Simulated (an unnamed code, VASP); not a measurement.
This is a calculation of Te for VASP 6.6.1.

Contents of INCAR:

```
SYSTEM = Te
PREC = Accurate ; ENCUT = 520
EDIFF = 1E-7 ; ISMEAR = -1
SIGMA = 0.05 ; LREAL = .FALSE.
LASPH = .TRUE. ; NELM = 60
ALGO = Normal ; ISIF = 2
LWAVE = .FALSE. ; LCHARG = .FALSE.
GGA = PE ; NBANDS = 16
```

Contents of KPOINTS:

```
Automatic mesh
0
G
  7 7 5
  0 0 0
```

File POSCAR:

```
Te
1.0
    4.4469300000      0.0000000000      0.0000000000
   -2.2234650000      3.8511543489      0.0000000000
    0.0000000000      0.0000000000      5.9149200000
Te
3
Direct
    0.7310000000      0.7310000000      0.5000000000
    0.0000000000      0.2690000000      0.8333333333
    0.2690000000      0.0000000000      0.1666666667
```

Potentials or basis: VASP PAW PBE potentials, release 64 (Te).

Launch:

```sh
$ cat potpaw_PBE.64/Te/POTCAR > POTCAR
$ mpirun -np 1 vasp_std > vasp.out
```

Q: Set up the same calculation for the unnamed code. Potentials there: all-electron LAPW, scalar-relativistic.

A: As run (the cutoff follows the program's own potentials):

Contents of input.yaml:

```yaml
crystal:
  lattice:
    - [4.44693, 0.0, 0.0]
    - [-2.223465, 3.8511543489, 0.0]
    - [0.0, 0.0, 5.91492]
  atoms:
    - { symbol: Te, position: [0.731, 0.731, 0.5] }
    - { symbol: Te, position: [0.0, 0.269, 0.8333333333] }
    - { symbol: Te, position: [0.269, 0.0, 0.1666666667] }
kpoints:
  mp_grid: { grid: [7, 7, 5] }
scf:
  occupations: { method: fermi_dirac, width: 0.05 }
hamiltonian:
  xc: pbe
  pseudopotentials: { kind: all_electron, lapw: { basis_error: 0.001 } }
output:
  forces: true
  stress: true
  eigenvalues: true
```

Potentials or basis: all-electron LAPW, scalar-relativistic.

The run is started by

```bash
$ dft run input.yaml --threads 2 --pin off --max-ram 5120MiB --backend cpu --events-out ev --progress --plain --runs-dir out
```

Both were run:

|  | VASP | unnamed code | unnamed code less VASP |
| --- | --- | --- | --- |
| gap on the k mesh at the Fermi level (eV) | 0.63 | 0.63 | +0.008 |
| least direct gap on the mesh (eV) | 0.79 | 0.80 | +0.015 |
| pressure (GPa) | 1.7 | 1.7 | 0.00 |
| traceless stress, the component that is largest in VASP (GPa) | 0.35 | 0.33 | -0.022 |
| rms of the force components (eV/Å) | 0.107 | 0.098 | -0.0095 |

Atom by atom the forces differ by 0.009 eV/Å (rms over components). The unnamed code ran all-electron here, and VASP with PAW potentials.

Neither program's run includes spin-orbit coupling.

Run times:

|  | VASP | unnamed code |
| --- | --- | --- |
| wall time | not given | 28 s |
| run on | 1 core | 2 threads |
| processor | Intel Xeon Platinum 8488C (Sapphire Rapids) | Intel Xeon Platinum 8488C (Sapphire Rapids) |
| launch command | `mpirun -np 1 vasp_std > vasp.out` | `dft run input.yaml --threads 2 --pin off --max-ram 5120MiB --backend cpu --events-out ev --progress --plain --runs-dir out` |

Each run was timed once on a shared host, so it is rough. A run may also have computed things that aren't shown. The unnamed code was a development build.
